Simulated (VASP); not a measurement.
# MgO (Fm-3m) in VASP: a series of runs

The runs below take MgO through relaxation of cell and atoms, with r2SCAN.

Program: VASP 6.6.1. These are calculated values, not measurements. Logs are shortened: lines on timing, memory, paths and dates and some standing lists are left out, and cuts for length are marked.

**1. The cell of the first run**

Symmetry: Fm-3m, No. 225, cubic system. Conventional cell: a = 4.217 Å, b = 4.217 Å, c = 4.217 Å, α = 90.00°, β = 90.00°, γ = 90.00°. Mg (site symmetry m-3m) has 6 O at 2.11 Å within 2.8 Å. O (site symmetry m-3m) has 6 Mg at 2.11 Å within 2.8 Å.

**2. Relaxation of cell and atoms, r2SCAN, target pressure 23.2 GPa, at which the enthalpy is minimised**

File POSCAR:

```
MgO
1.0
    0.0000000000      2.1085000000      2.1085000000
    2.1085000000      0.0000000000      2.1085000000
    2.1085000000      2.1085000000      0.0000000000
Mg O
1 1
Direct
    0.0000000000      0.0000000000      0.0000000000
    0.5000000000      0.5000000000      0.5000000000
```

File INCAR.step1:

```
SYSTEM = MgO
PREC     = Accurate       ! precision mode
ENCUT    = 660            ! plane-wave cutoff, eV
ISMEAR   = 0              ! smearing method
SIGMA    = 0.1            ! smearing width, eV
LREAL    = .FALSE.        ! projectors in reciprocal space
LASPH    = .TRUE.         ! aspherical terms in the spheres
NELM     = 120            ! most SCF steps
GGA      = PE             ! functional
ALGO     = Normal         ! electronic algorithm
EDIFF    = 1E-5           ! SCF threshold, eV
LWAVE    = .TRUE.         ! write WAVECAR
LCHARG   = .FALSE.        ! write CHGCAR
GGA_COMPAT= .FALSE.      
IBRION   = 2              ! ionic algorithm
ISIF     = 3              ! what is computed and relaxed
EDIFFG   = -0.005         ! ionic threshold
NELMIN   = 4            
NSW      = 100            ! ionic steps
```

File INCAR.step2:

```
SYSTEM = MgO
PREC     = Accurate       ! precision mode
ENCUT    = 660            ! plane-wave cutoff, eV
EDIFF    = 1E-7           ! SCF threshold, eV
ISMEAR   = 0              ! smearing method
SIGMA    = 0.1            ! smearing width, eV
LREAL    = .FALSE.        ! projectors in reciprocal space
LASPH    = .TRUE.         ! aspherical terms in the spheres
NELM     = 120            ! most SCF steps
ALGO     = Normal         ! electronic algorithm
ISIF     = 3              ! what is computed and relaxed
LWAVE    = .FALSE.        ! write WAVECAR
LCHARG   = .FALSE.        ! write CHGCAR
METAGGA  = R2SCAN         ! meta-GGA
LMIXTAU  = .TRUE.       
IBRION   = 2              ! ionic algorithm
NSW      = 80             ! ionic steps
EDIFFG   = -0.05          ! ionic threshold
PSTRESS  = 232.0        
ISTART   = 1            
GGA_COMPAT= .FALSE.      
NELMIN   = 4
```

File KPOINTS:

```
regular mesh
0
G
  8 8 8
  0 0 0
```

Potentials or basis: VASP PAW PBE potentials, release 64 (Mg, O).

Command:

```sh
$ cat potpaw_PBE.64/Mg/POTCAR potpaw_PBE.64/O/POTCAR > POTCAR
$ cp INCAR.step1 INCAR
$ mpirun -np 1 vasp_std > vasp.out
$ cp INCAR.step2 INCAR
$ mpirun -np 1 vasp_std > vasp.out
```

OUTCAR:

```text
SYSTEM = MgO
   PREC = Accurate
   ENCUT = 660
   EDIFF = 1E-7
   ISMEAR = 0
   LREAL = .FALSE.
   LASPH = .TRUE.
   NELM = 120
   ISIF = 3
   METAGGA = R2SCAN
   IBRION = 2
   NSW = 80
   EDIFFG = -0.05
   PSTRESS = 232.0
   ISTART = 1
   NELMIN = 4

 ion  position               nearest neighbor table
   1  0.000  0.000  0.000-   2 2.11   2 2.11   2 2.11   2 2.11   2 2.11   2 2.11
   2  0.500  0.500  0.500-   1 2.11   1 2.11   1 2.11   1 2.11   1 2.11   1 2.11

  LATTYP: Found a face centered cubic cell.
 ALAT       =     4.2170000000

  Lattice vectors:

 A1 = (   0.0000000000,   2.1085000000,   2.1085000000)
 A2 = (   2.1085000000,   0.0000000000,   2.1085000000)
 A3 = (   2.1085000000,   2.1085000000,   0.0000000000)

Analysis of symmetry for initial positions (statically):
=====================================================================
 Subroutine PRICEL returns:
 Original cell was already a primitive cell.

 Routine SETGRP: Setting up the symmetry group for a
 face centered cubic supercell.

 Subroutine GETGRP returns: Found 48 space group operations
 (whereof 48 operations were pure point group operations)
 out of a pool of 48 trial point group operations.

The static configuration has the point symmetry O_h .

Analysis of symmetry for dynamics (positions and initial velocities):
=====================================================================
 Subroutine PRICEL returns:
 Original cell was already a primitive cell.

 Routine SETGRP: Setting up the symmetry group for a
 face centered cubic supercell.

 Subroutine GETGRP returns: Found 48 space group operations
 (whereof 48 operations were pure point group operations)
 out of a pool of 48 trial point group operations.

The dynamic configuration has the point symmetry O_h .

 Subroutine INISYM returns: Found 48 space group operations
 (whereof 48 operations are pure point group operations),
 and found     1 'primitive' translations

----------------------------------------------------------------------------------------

                                     Primitive cell

  volume of cell :      18.7478

  direct lattice vectors                    reciprocal lattice vectors
     0.000000000  2.108500000  2.108500000    -0.237135404  0.237135404  0.237135404
     2.108500000  0.000000000  2.108500000     0.237135404 -0.237135404  0.237135404
     2.108500000  2.108500000  0.000000000     0.237135404  0.237135404 -0.237135404

  length of vectors
     2.981869296  2.981869296  2.981869296     0.410730569  0.410730569  0.410730569

  position of ions in fractional coordinates (direct lattice)
     0.000000000  0.000000000  0.000000000
     0.500000000  0.500000000  0.500000000

  ion indices of the primitive-cell ions
   primitive index   ion index
                 1           1
                 2           2

----------------------------------------------------------------------------------------

 KPOINTS: regular mesh

Automatic generation of k-mesh.
 Grid dimensions read from file:
 generate k-points for:    8    8    8

 Generating k-lattice:

  Cartesian coordinates                     Fractional coordinates (reciprocal lattice)
    -0.029641926  0.029641926  0.029641926     0.125000000  0.000000000  0.000000000
     0.029641926 -0.029641926  0.029641926     0.000000000  0.125000000  0.000000000
     0.029641926  0.029641926 -0.029641926     0.000000000  0.000000000  0.125000000

  Length of vectors
     0.051341321  0.051341321  0.051341321

  Shift w.r.t. Gamma in fractional coordinates (k-lattice)
     0.000000000  0.000000000  0.000000000

 Subroutine IBZKPT returns following result:
 ===========================================

 Found     29 irreducible k-points:

 Following reciprocal coordinates:
            Coordinates               Weight
  0.000000  0.000000  0.000000      1.000000
  0.125000  0.000000  0.000000      8.000000
  0.250000  0.000000  0.000000      8.000000
  0.375000  0.000000  0.000000      8.000000
  0.500000  0.000000  0.000000      4.000000
  0.125000  0.125000  0.000000      6.000000
[... 16 lines left out ...]
  0.500000  0.250000  0.125000     48.000000
 -0.375000  0.250000  0.125000     24.000000
 [... further k-points ...]
   k-points           NKPTS =     29   k-points in BZ     NKDIM =     29   number of bands    NBANDS=      8
   number of dos      NEDOS =    301   number of ions     NIONS =      2
   total plane-waves  NPLWV =  21952
   dimension x,y,z NGX =    28 NGY =   28 NGZ =   28
   dimension x,y,z NGXF=    56 NGYF=   56 NGZF=   56
   ions per type =               1   1
   NGX,Y,Z   is equivalent  to a cutoff of  15.61, 15.61, 15.61 a.u.
   NGXF,Y,Z  is equivalent  to a cutoff of  31.22, 31.22, 31.22 a.u.
 SYSTEM =  MgO
   PREC   = accura    normal or accurate (medium, high low for compatibility)
   ISTART =      1    job   : 0-new  1-cont  2-samecut
   ICHARG =      0    charge: 1-file 2-atom 10-const
   ISPIN  =      1    spin polarized calculation?
   LNONCOLLINEAR =      F non collinear calculations
   LSORBIT =      F    spin-orbit coupling
   LASPH  =      T    aspherical Exc in radial PAW
   ENCUT  =  660.0 eV  48.51 Ry    6.96 a.u.   6.25  6.25  6.25*2*pi/ulx,y,z
   NELM   =    120;   NELMIN=  4; NELMDL=  0     # of ELM steps
   EDIFF  = 0.1E-06   stopping-criterion for ELM
   LREAL  =      F    real-space projection
   EDIFFG = -.5E-01   stopping-criterion for IOM
   NSW    =     80    number of steps for IOM
   IBRION =      2    ionic relax: 0-MD 1-quasi-New 2-CG
   NFREE  =      1    steps in history (QN), initial steepest desc. (CG)
   ISIF   =      3    stress and relaxation
   ISYM   =      2    0-nonsym 1-usesym 2-fastsym
   POTIM  = 0.5000    time-step for ionic-motion
   TEBEG  =    0.0;   TEEND  =   0.0 temperature during run
   PSTRESS=  232.0 pullay stress
   NELECT =       8.0000    total number of electrons
   NUPDOWN=      -1.0000    fix difference up-down
   EMIN   =  10.00;   EMAX   =-10.00  energy-range for DOS
   EFERMI =   0.00;   METHOD = LEGACY
   ISMEAR =     0;   SIGMA  =   0.10  broadening in eV -4-tet -1-fermi 0-gaus
   EFERMI_NEDOS =   21; number of points for ismear=-14 and -15
   IALGO  =     38    algorithm
   IMIX   =      4    mixing-type and parameters
     AMIX     =   0.40;   BMIX     =  1.00
     AMIX_MAG =   1.60;   BMIX_MAG =  1.00
  volume/ion in A,a.u.               =       9.37        63.26
  Fermi-wavevector in a.u.,A,eV,Ry     =   1.232503  2.329092 20.668107  1.519063
  Thomas-Fermi vector in A             =   2.367270
   LORBIT       =      0    0 simple, 1 ext, 2 COOP (PROOUT), +10 PAW based schemes
   METAGGA = R2SCAN    functional components
   LHFCALC =     F    Hartree Fock is set to
   AEXX    =    0.0000 exact exchange contribution
   IVDW    =     0    specifies the selected vdW correction
   LEPSILON=     F    determine dielectric tensor
   LRPA    =     F    only Hartree local field effects (RPA)
 conjugate gradient relaxation of ions
 non-spin polarized calculation
 Gauss-broadening in eV      SIGMA  =   0.10
  energy-cutoff  :      660.00
  volume of cell :       18.75
 maximum number of plane-waves:       740
 NGX is ok and might be reduce to    28

--------------------------------------- Ionic step        1  -------------------------------------------

 number of electron       7.9999999 magnetization

 Free energy of the ion-electron system (eV)
  ---------------------------------------------------
  ext. energy  EPLUGINS =         0.00000000
  ---------------------------------------------------
  free energy    TOTEN  =       -16.16552318 eV

  energy without entropy =      -16.16552318  energy(sigma->0) =      -16.16552318

------------------------ aborting loop because EDIFF is reached ----------------------------------------

  FORCE on cell =-STRESS in cart. coord.  units (eV):
  Direction    XX          YY          ZZ          XY          YZ          ZX
  --------------------------------------------------------------------------------------
  -------------------------------------------------------------------------------------
  Total       -0.3402015     -0.3402015     -0.3402015     -0.0000000     -0.0000000      0.0000000
  in kB      -29.0734078    -29.0734078    -29.0734078     -0.0000000     -0.0000000      0.0000000
  external PRESSURE =    -261.0734078 kB  Pullay stress =     232.0000000 kB
[... 61 lines left out ...]
  enthalpy is  TOTEN    =       -13.4900529785 eV   P V=        2.1577361805

--------------------------------------- Ionic step        3  -------------------------------------------

 number of electron       8.0000001 magnetization

 Free energy of the ion-electron system (eV)
  ---------------------------------------------------
  ext. energy  EPLUGINS =         0.00000000
  ---------------------------------------------------
  free energy    TOTEN  =       -16.04900756 eV

  energy without entropy =      -16.04900756  energy(sigma->0) =      -16.04900756

 E-fermi :   4.1159     XC(G=0): -12.2221

 val. band max:        3.7117857207   @ k =   0.0000   0.0000   0.0000
 cond. band min:      10.6283637031   @ k =   0.0000   0.0000   0.0000
 fundamental gap:      6.9165779824
 Fermi energy:         4.1158698950

 k-point     1 :       0.0000    0.0000    0.0000
  band No.  band energies     occupation
      1     -15.1421      2.00000
      2       3.7118      2.00000
      3       3.7118      2.00000
      4       3.7118      2.00000
      5      10.6284      0.00000
      6      21.2528      0.00000
      7      21.2528      0.00000
      8      21.2528      0.00000
[... 243 lines left out ...]
 k-point    24 :      -0.3750    0.2500    0.1250
  band No.  band energies     occupation
      1     -13.3974      2.00000
      2      -0.7820      2.00000
      3       1.4870      2.00000
      4       2.5313      2.00000
      5      15.2566      0.00000
      6      18.1949      0.00000
      7      19.8309      0.00000
      8      23.3975      0.00000

 [... further k-points ...]
[... 5 lines left out ...]
  --------------------------------------------------------------------------------------
  -------------------------------------------------------------------------------------
  Total        2.3506620      2.3506620      2.3506620      0.0000000     -0.0000000      0.0000000
  in kB      227.2296237    227.2296237    227.2296237      0.0000000     -0.0000000      0.0000000
  external PRESSURE =      -4.7703763 kB  Pullay stress =     232.0000000 kB
[... 17 lines left out ...]
  FREE ENERGIE OF THE ION-ELECTRON SYSTEM (eV)
  ---------------------------------------------------
  free  energy   TOTEN  =       -16.0490075611 eV

  energy  without entropy=      -16.0490075610  energy(sigma->0) =      -16.04900756

  enthalpy is  TOTEN    =       -13.6489966297 eV   P V=        2.4000109314

 reached required accuracy - stopping structural energy minimisation
```

Wall time 2 min (1 thread of Intel Xeon (Emerald Rapids), shared host); peak memory 0.18 GiB.

What came out:

```
Free energy                                                : -16.0490 eV
Relaxed volume                                             : 8.29 Å³/atom
Relaxed cell                                               : a = 2.862 Å, b = 2.862 Å, c = 2.862 Å, α = 60.00°, β = 60.00°, γ = 60.00°
Space group after relaxing (to 0.1 Å)                      : Fm-3m (No. 225)
Energy change on relaxing (the run minimises the enthalpy) : +58.3 meV/atom
Ionic steps                                                : 3
Pressure after relaxing                                    : 22.7 GPa
Band gap on the k mesh                                     : 6.92 eV
```

The path:
```tsv
step	energy change (eV)	largest force (eV/Å)	pressure (GPa)	volume (Å³)
1	0.0000	0.0000	-2.91	18.75
2	0.5177	0.0000	57.00	14.90
3	0.1165	0.0000	22.72	16.57
```

Final structure:
```cif
data_structure
_symmetry_space_group_name_H-M 'P 1'
_symmetry_Int_Tables_number 1
_cell_length_a 2.8619
_cell_length_b 2.8619
_cell_length_c 2.8619
_cell_angle_alpha 60.000
_cell_angle_beta 60.000
_cell_angle_gamma 60.000
_cell_volume 16.57
loop_
_atom_site_label
_atom_site_type_symbol
_atom_site_fract_x
_atom_site_fract_y
_atom_site_fract_z
_atom_site_occupancy
Mg1 Mg 0.00000 0.00000 0.00000 1
O1 O 0.50000 0.50000 0.50000 1
```

Levels at points of the mesh, in eV from the valence-band top:
| k point | band 2 | band 3 | band 4 | band 5 | band 6 | band 7 |
| --- | --- | --- | --- | --- | --- | --- |
| (0.00, 0.00, 0.00) | 0.00 | 0.00 | 0.00 | 6.92 | 17.54 | 17.54 |
| (0.50, 0.00, 0.00) | -5.17 | -0.82 | -0.82 | 9.63 | 15.28 | 18.73 |
| (0.50, 0.50, 0.00) | -4.62 | -1.55 | -1.55 | 10.18 | 12.48 | 15.69 |

Caveat: the cell is relaxed towards a set pressure, so the run minimises the enthalpy, not the energy; the PAW data sets were made with another functional, which shifts forces and pressure a little.

[end of part 1 of 2]
